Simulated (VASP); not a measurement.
# KI (R-3m) in VASP: single point with HSE06

Aim: the single point of KI with HSE06.

Program: VASP 6.6.1. These are calculated values, not measurements. Logs are shortened: lines on timing, memory, paths and dates and some standing lists are left out, and cuts for length are marked.

### 1 The cell of the first run

The structure is trigonal, space group R-3m (No. 166). The conventional cell has a = 5.012 Å, b = 5.012 Å, c = 12.889 Å, α = 90.00°, β = 90.00°, γ = 120.00°. K (site symmetry -3m) has 6 I at 3.60 Å within 4.7 Å. Within 4.7 Å of I (site symmetry -3m) lie 6 K at 3.60 Å.

### 2 Single point, HSE06 (strain along [111] +5.0%)

Contents of POSCAR:

```
KI
1.0
    0.1176702036      3.6619534435      3.6619534435
    3.6619534435      0.1176702036      3.6619534435
    3.6619534435      3.6619534435      0.1176702036
K I
1 1
Direct
    0.0000000000      0.0000000000      0.0000000000
    0.5000000000      0.5000000000      0.5000000000
```

Contents of INCAR.step1:

```
SYSTEM = KI
PREC     = Accurate       ! precision mode
ENCUT    = 520            ! plane-wave cutoff, eV
EDIFF    = 1E-5           ! SCF threshold, eV
ISMEAR   = 0              ! smearing method
SIGMA    = 0.01           ! smearing width, eV
LREAL    = .FALSE.        ! projectors in reciprocal space
LASPH    = .TRUE.         ! aspherical terms in the spheres
NELM     = 100            ! most SCF steps
ALGO     = Normal         ! electronic algorithm
ISIF     = 2              ! what is computed and relaxed
LWAVE    = .TRUE.         ! write WAVECAR
LCHARG   = .FALSE.        ! write CHGCAR
GGA      = PE             ! functional
NBANDS   = 15             ! bands
```

Contents of INCAR.step2:

```
SYSTEM = KI
PREC     = Accurate       ! precision mode
ENCUT    = 520            ! plane-wave cutoff, eV
EDIFF    = 1E-6           ! SCF threshold, eV
ISMEAR   = 0              ! smearing method
SIGMA    = 0.01           ! smearing width, eV
LREAL    = .FALSE.        ! projectors in reciprocal space
LASPH    = .TRUE.         ! aspherical terms in the spheres
NELM     = 100            ! most SCF steps
ALGO     = Normal         ! electronic algorithm
ISIF     = 2              ! what is computed and relaxed
LWAVE    = .FALSE.        ! write WAVECAR
LCHARG   = .FALSE.        ! write CHGCAR
GGA      = PE             ! functional
LHFCALC  = .TRUE.         ! exact exchange
HFSCREEN = 0.2079         ! screening, 1/A
PRECFOCK = Normal       
ISTART   = 1            
NBANDS   = 15             ! bands
```

Contents of KPOINTS:

```
Automatic mesh
0
G
  4 4 4
  0 0 0
```

Potentials or basis: VASP PAW PBE potentials, release 64 (K_sv, I).

On the command line:

```
cat potpaw_PBE.64/K_sv/POTCAR potpaw_PBE.64/I/POTCAR > POTCAR
cp INCAR.step1 INCAR
mpirun -np 1 vasp_std > vasp.out
cp INCAR.step2 INCAR
mpirun -np 1 vasp_std > vasp.out
```

OUTCAR:

```text
SYSTEM = KI
   PREC = Accurate
   ENCUT = 520
   EDIFF = 1E-6
   ISMEAR = 0
   LREAL = .FALSE.
   LASPH = .TRUE.
   NELM = 100
   ISIF = 2
   GGA = PE
   LHFCALC = .TRUE.
   HFSCREEN = 0.2079
   PRECFOCK = Normal
   ISTART = 1

 ion  position               nearest neighbor table
   1  0.000  0.000  0.000-   2 3.60   2 3.60   2 3.60   2 3.60   2 3.60   2 3.60
   2  0.500  0.500  0.500-   1 3.60   1 3.60   1 3.60   1 3.60   1 3.60   1 3.60

  LATTYP: Found a trigonal (rhomboedric) cell.
 ALAT       =     5.1801208790
 COS(alpha) =     0.5318585955

  Lattice vectors:

 A1 = (   0.1176702036,   3.6619534435,   3.6619534435)
 A2 = (   3.6619534435,   0.1176702036,   3.6619534435)
 A3 = (   3.6619534435,   3.6619534435,   0.1176702036)

Analysis of symmetry for initial positions (statically):
=====================================================================
 Subroutine PRICEL returns:
 Original cell was already a primitive cell.

 Routine SETGRP: Setting up the symmetry group for a
 trigonal (rhombohedral) supercell.

 Subroutine GETGRP returns: Found 12 space group operations
 (whereof 12 operations were pure point group operations)
 out of a pool of 12 trial point group operations.

The static configuration has the point symmetry D_3d.

Analysis of symmetry for dynamics (positions and initial velocities):
=====================================================================
 Subroutine PRICEL returns:
 Original cell was already a primitive cell.

 Routine SETGRP: Setting up the symmetry group for a
 trigonal (rhombohedral) supercell.

 Subroutine GETGRP returns: Found 12 space group operations
 (whereof 12 operations were pure point group operations)
 out of a pool of 12 trial point group operations.

The dynamic configuration has the point symmetry D_3d.

 Subroutine INISYM returns: Found 12 space group operations
 (whereof 12 operations are pure point group operations),
 and found     1 'primitive' translations

----------------------------------------------------------------------------------------

                                     Primitive cell

  volume of cell :      93.4807

  direct lattice vectors                    reciprocal lattice vectors
     0.117670204  3.661953443  3.661953443    -0.143302957  0.138841537  0.138841537
     3.661953443  0.117670204  3.661953443     0.138841537 -0.143302957  0.138841537
     3.661953443  3.661953443  0.117670204     0.138841537  0.138841537 -0.143302957

  length of vectors
     5.180120879  5.180120879  5.180120879     0.243083694  0.243083694  0.243083694

  position of ions in fractional coordinates (direct lattice)
     0.000000000  0.000000000  0.000000000
     0.500000000  0.500000000  0.500000000

  ion indices of the primitive-cell ions
   primitive index   ion index
                 1           1
                 2           2

----------------------------------------------------------------------------------------

 KPOINTS: Automatic mesh

Automatic generation of k-mesh.
 Grid dimensions read from file:
 generate k-points for:    4    4    4

 Generating k-lattice:

  Cartesian coordinates                     Fractional coordinates (reciprocal lattice)
    -0.035825739  0.034710384  0.034710384     0.250000000  0.000000000  0.000000000
     0.034710384 -0.035825739  0.034710384     0.000000000  0.250000000  0.000000000
     0.034710384  0.034710384 -0.035825739     0.000000000  0.000000000  0.250000000

  Length of vectors
     0.060770923  0.060770923  0.060770923

  Shift w.r.t. Gamma in fractional coordinates (k-lattice)
     0.000000000  0.000000000  0.000000000

 Subroutine IBZKPT returns following result:
 ===========================================

 Found     13 irreducible k-points:

 Following reciprocal coordinates:
            Coordinates               Weight
  0.000000  0.000000  0.000000      1.000000
  0.250000  0.000000  0.000000      6.000000
  0.500000  0.000000  0.000000      3.000000
  0.250000  0.250000  0.000000      6.000000
  0.500000  0.250000  0.000000     12.000000
 -0.250000  0.250000  0.000000      6.000000
  0.500000  0.500000  0.000000      3.000000
  0.250000  0.250000  0.250000      2.000000
  0.500000  0.250000  0.250000      6.000000
 -0.250000  0.250000  0.250000      6.000000
  0.500000  0.500000  0.250000      6.000000
 -0.250000  0.500000  0.250000      6.000000
  0.500000  0.500000  0.500000      1.000000
   k-points           NKPTS =     13   k-points in BZ     NKDIM =     64   number of bands    NBANDS=     15
   number of dos      NEDOS =    301   number of ions     NIONS =      2
   total plane-waves  NPLWV =  64000
   dimension x,y,z NGX =    40 NGY =   40 NGZ =   40
   dimension x,y,z NGXF=    80 NGYF=   80 NGZF=   80
   ions per type =               1   1
   NGX,Y,Z   is equivalent  to a cutoff of  12.84, 12.84, 12.84 a.u.
   NGXF,Y,Z  is equivalent  to a cutoff of  25.67, 25.67, 25.67 a.u.
 SYSTEM =  KI
   PREC   = accura    normal or accurate (medium, high low for compatibility)
   ISTART =      1    job   : 0-new  1-cont  2-samecut
   ICHARG =      0    charge: 1-file 2-atom 10-const
   ISPIN  =      1    spin polarized calculation?
   LNONCOLLINEAR =      F non collinear calculations
   LSORBIT =      F    spin-orbit coupling
   LASPH  =      T    aspherical Exc in radial PAW
   ENCUT  =  520.0 eV  38.22 Ry    6.18 a.u.   9.63  9.63  9.63*2*pi/ulx,y,z
   NELM   =    100;   NELMIN=  2; NELMDL=  0     # of ELM steps
   EDIFF  = 0.1E-05   stopping-criterion for ELM
   LREAL  =      F    real-space projection
   EDIFFG = 0.1E-04   stopping-criterion for IOM
   NSW    =      0    number of steps for IOM
   IBRION =     -1    ionic relax: 0-MD 1-quasi-New 2-CG
   NFREE  =      0    steps in history (QN), initial steepest desc. (CG)
   ISIF   =      2    stress and relaxation
   ISYM   =      3    0-nonsym 1-usesym 2-fastsym
   POTIM  = 0.5000    time-step for ionic-motion
   TEBEG  =    0.0;   TEEND  =   0.0 temperature during run
   PSTRESS=    0.0 pullay stress
   NELECT =      16.0000    total number of electrons
   NUPDOWN=      -1.0000    fix difference up-down
   EMIN   =  10.00;   EMAX   =-10.00  energy-range for DOS
   EFERMI =   0.00;   METHOD = LEGACY
   ISMEAR =     0;   SIGMA  =   0.01  broadening in eV -4-tet -1-fermi 0-gaus
   EFERMI_NEDOS =   21; number of points for ismear=-14 and -15
   IALGO  =     38    algorithm
   IMIX   =      1    mixing-type and parameters
     AMIX     =   0.40;   BMIX     =  1.00
     AMIX_MAG =   1.60;   BMIX_MAG =  1.00
  volume/ion in A,a.u.               =      46.74       315.42
  Fermi-wavevector in a.u.,A,eV,Ry     =   0.908952  1.717670 11.241045  0.826193
  Thomas-Fermi vector in A             =   2.032939
   LORBIT       =      0    0 simple, 1 ext, 2 COOP (PROOUT), +10 PAW based schemes
   GGA     = PE    functional components
   LHFCALC =     T    Hartree Fock is set to
   PRECFOCK=normal    Normal, Fast or Accurate (Low or Medium for compatibility)
   ENCUT4O =  -1.0   cutoff for four orbital integrals eV
   NKREDX  =     1    reduce k-point grid by
   NKREDY  =     1    reduce k-point grid by
   NKREDZ  =     1    reduce k-point grid by
   AEXX    =    0.2500 exact exchange contribution
   HFSCREEN=    0.2079 screening length (either q_TF or 0.3 A-1)
   HFSCREENC=   0.2079 screening length for correlation (either q_TF or 0.3 A-1)
   ENCUTFOCK=  -1.0 apply spherical cutoff to Coloumb kernel
   IVDW    =     0    specifies the selected vdW correction
   LEPSILON=     F    determine dielectric tensor
   LRPA    =     F    only Hartree local field effects (RPA)
 non-spin polarized calculation
 Gauss-broadening in eV      SIGMA  =   0.01
  energy-cutoff  :      520.00
  volume of cell :       93.48
 maximum number of plane-waves:      2536
 NGX is ok and might be reduce to    40

 number of electron      15.9999999 magnetization

 Free energy of the ion-electron system (eV)
  ---------------------------------------------------
  ext. energy  EPLUGINS =         0.00000000
  ---------------------------------------------------
  free energy    TOTEN  =        -6.39891948 eV

  energy without entropy =       -6.39891948  energy(sigma->0) =       -6.39891948

 E-fermi :  -1.3066     XC(G=0):  -5.8632

 val. band max:       -1.3826526907   @ k =   0.0000   0.0000   0.0000
 cond. band min:       3.3735594874   @ k =   0.0000   0.0000   0.0000
 fundamental gap:      4.7562121780
 Fermi energy:        -1.3065573953

 k-point     1 :       0.0000    0.0000    0.0000
  band No.  band energies     occupation
      1     -32.3740      2.00000
      2     -14.5021      2.00000
      3     -14.5021      2.00000
      4     -14.4954      2.00000
      5     -12.7299      2.00000
      6      -1.5122      2.00000
      7      -1.3827      2.00000
      8      -1.3827      2.00000
      9       3.3736      0.00000
     10       5.9955      0.00000
     11       6.3466      0.00000
     12       6.3466      0.00000
     13       7.0307      0.00000
     14       7.0307      0.00000
     15       9.2846      0.00000

 k-point     2 :       0.2500    0.0000    0.0000
  band No.  band energies     occupation
      1     -32.3732      2.00000
      2     -14.5608      2.00000
      3     -14.5035      2.00000
      4     -14.4959      2.00000
      5     -12.6059      2.00000
      6      -2.1188      2.00000
      7      -1.6544      2.00000
      8      -1.5501      2.00000
      9       4.4602      0.00000
     10       6.2107      0.00000
     11       6.6582      0.00000
     12       6.9423      0.00000
     13       7.6078      0.00000
     14       7.7344      0.00000
     15       9.9835      0.00000
[... 167 lines left out ...]
      3     -14.5307      2.00000
      4     -14.5188      2.00000
      5     -12.5420      2.00000
      6      -2.1508      2.00000
      7      -2.1156      2.00000
      8      -1.9782      2.00000
      9       5.9818      0.00000
     10       6.0770      0.00000
     11       6.2240      0.00000
     12       7.7496      0.00000
     13       8.5476      0.00000
     14       9.6237      0.00000
     15       9.8898      0.00000

 k-point    13 :       0.5000    0.5000    0.5000
  band No.  band energies     occupation
      1     -32.3728      2.00000
      2     -14.6099      2.00000
      3     -14.5024      2.00000
      4     -14.5024      2.00000
      5     -12.4985      2.00000
      6      -2.6969      2.00000
      7      -1.6449      2.00000
      8      -1.6449      2.00000
      9       5.0399      0.00000
     10       7.0901      0.00000
     11       7.8362      0.00000
     12       7.8362      0.00000
     13       8.4820      0.00000
     14       8.4820      0.00000
     15       8.8418      0.00000

------------------------ aborting loop because EDIFF is reached ----------------------------------------

  FORCE on cell =-STRESS in cart. coord.  units (eV):
  Direction    XX          YY          ZZ          XY          YZ          ZX
  --------------------------------------------------------------------------------------
  -------------------------------------------------------------------------------------
  Total       -0.1567811     -0.1567811     -0.1567811     -0.0822310     -0.0822310     -0.0822310
  in kB       -2.6870913     -2.6870913     -2.6870913     -1.4093685     -1.4093685     -1.4093685
  external PRESSURE =      -2.6870913 kB  Pullay stress =       0.0000000 kB

 VOLUME and BASIS-vectors are now :
 -----------------------------------------------------------------------------
  energy-cutoff  :      520.00
  volume of cell :       93.48
      direct lattice vectors                 reciprocal lattice vectors
     0.117670204  3.661953443  3.661953443    -0.143302957  0.138841537  0.138841537
     3.661953443  0.117670204  3.661953443     0.138841537 -0.143302957  0.138841537
     3.661953443  3.661953443  0.117670204     0.138841537  0.138841537 -0.143302957

 POSITION                                       TOTAL-FORCE (eV/Angst)
 -----------------------------------------------------------------------------------
      0.00000      0.00000      0.00000        -0.000000     -0.000000     -0.000000
      3.72079      3.72079      3.72079         0.000000      0.000000      0.000000
 -----------------------------------------------------------------------------------
    total drift:                                0.000000     -0.000000      0.000000

  FREE ENERGIE OF THE ION-ELECTRON SYSTEM (eV)
  ---------------------------------------------------
  free  energy   TOTEN  =        -6.3989194776 eV

  energy  without entropy=       -6.3989194776  energy(sigma->0) =       -6.39891948
```

Run time: 20 min. Hardware: 1 thread of AMD EPYC 7R43 (Zen 3), shared host; peak memory 0.31 GiB.

Results:

```yaml
Free_energy: -6.3989 eV
Pressure: -0.3 GPa
Band_gap_on_the_k_mesh: 4.76 eV
```

Levels at points of the mesh, in eV from the valence-band top:
| k point | band 6 | band 7 | band 8 | band 9 | band 10 | band 11 |
| --- | --- | --- | --- | --- | --- | --- |
| (0.00, 0.00, 0.00) | -0.13 | 0.00 | 0.00 | 4.76 | 7.38 | 7.73 |
| (0.50, 0.00, 0.00) | -1.29 | -0.42 | -0.32 | 6.36 | 8.66 | 8.87 |
| (0.50, 0.50, 0.00) | -1.02 | -0.46 | -0.35 | 5.97 | 6.65 | 9.34 |
| (0.50, 0.50, 0.50) | -1.31 | -0.26 | -0.26 | 6.42 | 8.47 | 9.22 |

Caveat: the cell differs from its parent crystal (strain along [111] +5.0%); the PAW data sets were made with another functional, which shifts forces and pressure a little; spin-orbit coupling is left out, which moves the levels of the heavy elements.
